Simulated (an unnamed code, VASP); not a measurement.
# IrF: VASP beside the unnamed code

File INCAR:

```
SYSTEM = IrF
  PREC = Accurate
  ENCUT = 600
  EDIFF = 1E-6
  ISMEAR = 0
  SIGMA = 0.1
  LREAL = .FALSE.
  LASPH = .TRUE.
  NELM = 150
  ALGO = Normal
  ISIF = 3
  LWAVE = .FALSE.
  LCHARG = .FALSE.
  ISPIN = 2
  MAGMOM = 1 0
  LORBIT = 11
  LMAXMIX = 4
  GGA = PE
  IBRION = 2
  NSW = 90
  EDIFFG = -0.04
```

The input KPOINTS:

```
regular mesh
0
G
  6 6 6
  0 0 0
```

The input POSCAR:

```
IrF
1.0
    2.6048127900      0.0000000000      0.0000000000
    0.0000000000      2.6048127900      0.0000000000
    0.0000000000      0.0000000000      3.2117972500
Ir F
1 1
Direct
    0.5000000000      0.5000000000      0.5000000000
    0.0000000000      0.0000000000      0.0000000000
```

Input for the unnamed code:

```yaml
crystal:
  lattice:
    - [2.60481279, 0.0, 0.0]
    - [0.0, 2.60481279, 0.0]
    - [0.0, 0.0, 3.21179725]
  atoms:
    - { symbol: Ir, position: [0.5, 0.5, 0.5], spin: 1.0 }
    - { symbol: F, position: [0.0, 0.0, 0.0] }
basis:
  ecutwfc: 420
kpoints:
  mp_grid: { grid: [6, 6, 6] }
hamiltonian:
  xc: pbe
scf:
  occupations: { method: gaussian, width: 0.1 }
  lower_state_search: "off"
output:
  forces: true
  stress: true
  eigenvalues: true
  populations: true
magnetization:
  spin_polarized: true
relax:
  adjacent_minimum: "off"
  f_tol: 0.04
  max_steps: 70
  cell: { stress_tol: 0.4 }
```

Change from the starting cell: species swapped into the HgPd type (P4/mmm, No. 123).

Alike in both runs: task relaxation of cell and atoms; functional PBE; k mesh 6 × 6 × 6; occupations gaussian, width 0.1 eV; collinear spin.

|  | VASP | unnamed code |
| --- | --- | --- |
| version | VASP 6.6.1 | unnamed code |
| potentials or method | VASP PAW PBE potentials, release 64 (Ir, F), cutoff 600 eV | scalar-relativistic, plane waves, PAW |
| valence electrons in the cell | 16 | 24 |

The unnamed code gave:

```
gap on the k mesh at the Fermi level, each at its own relaxed structure (eV) : none
net moment per atom (μB)                                                     : 0.19
size of the moment on the site where the two differ most (μB)                : 0.30
relaxed volume (Å³/atom)                                                     : 12.95
relaxed cell length with the largest relative difference (Å)                 : 3.989
```

Which values does VASP return?

gap on the k mesh at the Fermi level, each at its own relaxed structure (eV): none; net moment per atom (μB): 0.19; size of the moment on the site where the two differ most (μB): 0.34; relaxed volume (Å³/atom): 12.85; relaxed cell length with the largest relative difference (Å): 3.944.

Site moments also hang on the region over which each program counts them. A gap of «none» marks a metal or a gap that the smearing closes. VASP's potentials hold 16 valence electrons a cell and the unnamed code's 24, so a difference there can come from the potentials and not from the codes.

The k mesh is coarse, so the values compare programs but aren't converged. Neither program's run includes spin-orbit coupling. Noted on VASP's run: the volume moved by over 15 %.

Cost of the runs:

|  | VASP | unnamed code |
| --- | --- | --- |
| wall time | not given | 28 s |
| run on | 1 core | 1 thread |
| processor | Intel Xeon 8259CL | Arm Neoverse V2 |
| launch command | `mpirun -np 1 vasp_std > vasp.out` | `dft run input.yaml --threads 1 --pin off --max-ram 2560MiB --backend cpu --events-out ev --progress --plain --runs-dir out` |

Each time is that of a single run on a host shared with other jobs, which can slow it. The unnamed code's time covers its whole relaxation, of 12 steps. The unnamed code was a development build.
